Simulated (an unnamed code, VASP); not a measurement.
**Te3Pb: VASP beside the unnamed code**

```
Te Pb
1.0
     7.17217    0.00000    0.00000
    -3.58608    6.21128    0.00000
     0.00000    0.00000    5.62776
Te Pb
6 2
Direct
  0.16973 0.33946 0.25000
  0.66054 0.83027 0.25000
  0.16973 0.83027 0.25000
  0.83027 0.66054 0.75000
  0.33946 0.16973 0.75000
  0.83027 0.16973 0.75000
  0.33333 0.66667 0.75000
  0.66667 0.33333 0.25000
```

Change from the starting cell: species swapped into the Zn3Cu type (P6_3/mmc, No. 194).

Alike in both runs: task relaxation of cell and atoms; functional PBE; k mesh 6 × 6 × 8; occupations gaussian, width 0.1 eV; no spin polarisation.

|  | VASP | unnamed code |
| --- | --- | --- |
| version | VASP 6.6.1 | unnamed code |
| potentials or method | VASP PAW PBE potentials, release 64 (Te, Pb_d) | scalar-relativistic, plane waves, PAW |
| plane-wave cutoff (eV) | 600 | 420 |
| valence electrons in the cell | 64 | 124 |

The unnamed code gave:

| Quantity | Value |
| --- | --- |
| gap on the k mesh at the Fermi level, each at its own relaxed structure (eV) | none |
| relaxed volume (Å³/atom) | 30.76 |
| relaxed length of the cell vector where the two differ most in proportion (Å) | 6.010 |

Problem. Estimate VASP's values.

Solution. gap on the k mesh at the Fermi level, each at its own relaxed structure (eV): none; relaxed volume (Å³/atom): 30.74; relaxed length of the cell vector where the two differ most in proportion (Å): 6.002.

A gap of «none» marks a metal or a gap that the smearing closes. VASP's potentials hold 64 valence electrons a cell and the unnamed code's 124, so a difference there can come from the potentials and not from the codes.

Spin-orbit coupling is off throughout.

Run times:

- unnamed code: 77 s of wall time on 1 thread of an AMD EPYC 9R05 (Zen 5), started by `dft run input.yaml --threads 1 --pin off --max-ram 2560MiB --backend cpu --events-out ev --progress --plain --runs-dir out`.

Each time is that of a single run on a shared host, so it is rough. The unnamed code's time covers its whole relaxation, of 8 steps. The unnamed code was a development build. These times show the scale of the cost.
